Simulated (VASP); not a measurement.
Set up this calculation in VASP 6.6.1, as the native input.

- Task: single point
- Functional: PBE
- Potentials or basis: VASP PAW PBE potentials, release 64 (Hf_pv, S)
- Cutoff: 500 eV
- k mesh: 3 × 3 × 3
- Occupations: gaussian, width 0.2 eV
- Spin: no spin polarisation
- Dipole correction: no
- Further INCAR settings: ALGO = Normal; EDIFF = 1e-06; NBANDS = 44

The structure of Hf5S3 lies in POSCAR:

```
Hf5S3
1.0
    7.0582138646      0.0000000000      0.0000000000
    0.0000000000      7.0582138646      0.0000000000
    0.0000000000      0.0000000000      4.6938477108
Hf S
5 3
Direct
    0.2905935640      0.2905935640      0.0000000000
    0.7094064360      0.7094064360      0.0000000000
    0.7094064360      0.2905935640      0.0000000000
    0.2905935640      0.7094064360      0.0000000000
    0.0000000000      0.0000000000      0.0000000000
    0.0000000000      0.5000000000      0.0000000000
    0.5000000000      0.0000000000      0.0000000000
    0.0000000000      0.0000000000      0.5000000000
```

The cell was generated, and may not be a known phase.

The input as run:

INCAR

```
PREC = Accurate
ENCUT = 500
EDIFF = 1E-6
ISMEAR = 0
SIGMA = 0.2
LREAL = F
LASPH = T
NELM = 120
ALGO = Normal
ISIF = 2
LWAVE = F
LCHARG = F
GGA = PE
NBANDS = 44
GGA_COMPAT = F
```

KPOINTS

```
regular mesh
0
Gamma
  3 3 3
```

Potentials or basis: VASP PAW PBE potentials, release 64 (Hf_pv, S).

Run with:

```console
$ cat potpaw_PBE.64/Hf_pv/POTCAR potpaw_PBE.64/S/POTCAR > POTCAR
$ mpirun -np 1 vasp_std > vasp.out
```

Results of the run:

```json
{"Pressure": "-0.3 GPa", "Largest force": "0.024 eV/Å", "Band gap on the k mesh": "zero (bands 34 and 35 overlap by 0.19 eV)"}
```

Caveat: the k points lie up to 0.45 Å⁻¹ apart; spin-orbit coupling is left out, which moves the levels of the heavy elements.

Wall time 2.6 min on 1 thread of Intel Xeon 8259CL, with other jobs on the host, peak memory 0.32 GiB.
